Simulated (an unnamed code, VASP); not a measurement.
# Ir: VASP beside the unnamed code

Contents of POSCAR:

```
Ir
1.0
    0.0000000000      1.9156000000      1.9156000000
    1.9156000000      0.0000000000      1.9156000000
    1.9156000000      1.9156000000      0.0000000000
Ir
1
Direct
    0.0000000000      0.0000000000      0.0000000000
```

The input INCAR.step1:

```
SYSTEM = Ir
  ALGO = Normal
  EDIFF = 1E-5
  ENCUT = 520
  GGA = PE
  ISIF = 2
  ISMEAR = -1
  LASPH = .True.
  LCHARG = .False.
  LREAL = .False.
  LWAVE = .True.
  NBANDS = 10
  NELM = 60
  PREC = Accurate
  SIGMA = 0.05
```

INCAR.step2

```
SYSTEM = Ir
  AEXX = 0.25
  ALGO = Normal
  EDIFF = 1E-6
  ENCUT = 520
  GGA = PE
  HFSCREEN = 0.3
  ISIF = 2
  ISMEAR = -1
  ISTART = 1
  LASPH = .True.
  LCHARG = .False.
  LHFCALC = .True.
  LREAL = .False.
  LWAVE = .False.
  NBANDS = 10
  NELM = 60
  PREC = Accurate
  PRECFOCK = Normal
  SIGMA = 0.05
```

Contents of KPOINTS:

```
k-points
0
Gamma
  6 6 6
  0 0 0
```

input.yaml

```yaml
crystal:
  lattice:
    - [0.0, 1.9156, 1.9156]
    - [1.9156, 0.0, 1.9156]
    - [1.9156, 1.9156, 0.0]
  atoms:
    - { symbol: Ir, position: [0.0, 0.0, 0.0] }
hamiltonian:
  xc: { exchange: pbe, correlation: pbe, exx: { coeff: 0.25, omega: 0.3 } }
  pseudopotentials: { kind: paw }
kpoints:
  mp_grid: { grid: [6, 6, 6] }
  band_path:
    path:
      - [[0.0, 0.0, 0.0], [0.5, 0.0, 0.5], [0.5, 0.25, 0.75], [0.375, 0.375, 0.75], [0.0, 0.0, 0.0], [0.5, 0.5, 0.5], [0.625, 0.25, 0.625], [0.5, 0.25, 0.75], [0.5, 0.5, 0.5], [0.375, 0.375, 0.75]]
      - [[0.625, 0.25, 0.625], [0.5, 0.0, 0.5]]
    npoints: 4
scf:
  occupations: { method: fermi_dirac, width: 0.05 }
  n_extra_bands: 6
output:
  forces: true
  stress: true
  eigenvalues: true
  fatbands: false
```

Alike in both runs: functional PBE-based screened hybrid with a share of 0.25 of exact exchange and HFSCREEN = 0.3; k mesh 6 × 6 × 6; occupations fermi-dirac, width 0.05 eV; no spin polarisation.

|  | VASP | unnamed code |
| --- | --- | --- |
| version | VASP 6.6.1 | unnamed code |
| potentials or method | VASP PAW PBE potentials, release 64 (Ir) | unnamed-code PAW |
| plane-wave cutoff (eV) | 520 | 420 |
| valence electrons in the cell | 9 | 17 |
| task | single point | band structure |

|  | VASP | unnamed code | unnamed code less VASP |
| --- | --- | --- | --- |
| gap on the k mesh at the Fermi level (eV) | none | none | - |
| pressure (GPa) | 1.9 | -0.6 | -2.51 |

VASP's potentials were made for PBE, not for PBE-based screened hybrid. A gap of «none» marks a metal or a gap that the smearing closes. VASP's potentials hold 9 valence electrons a cell and the unnamed code's 17, so a difference there can come from the potentials and not from the codes.

The k mesh is coarse, so the values compare programs but aren't converged. Neither program's run includes spin-orbit coupling.

Run times:

|  | VASP | unnamed code |
| --- | --- | --- |
| wall time | not given | 50 s |
| run on | 1 core | 2 threads |
| processor | Intel Xeon 6975P-C (Granite Rapids) | Arm Neoverse V1 |
| launch command | `mpirun -np 1 vasp_std > vasp.out` | `dft run input.yaml --threads 2 --pin off --max-ram 5632MiB --backend cpu --events-out ev --progress --plain --runs-dir out` |

Each time is that of a single run on a host shared with other jobs, which can slow it. A run may also have computed things that aren't shown. The unnamed code was a development build.
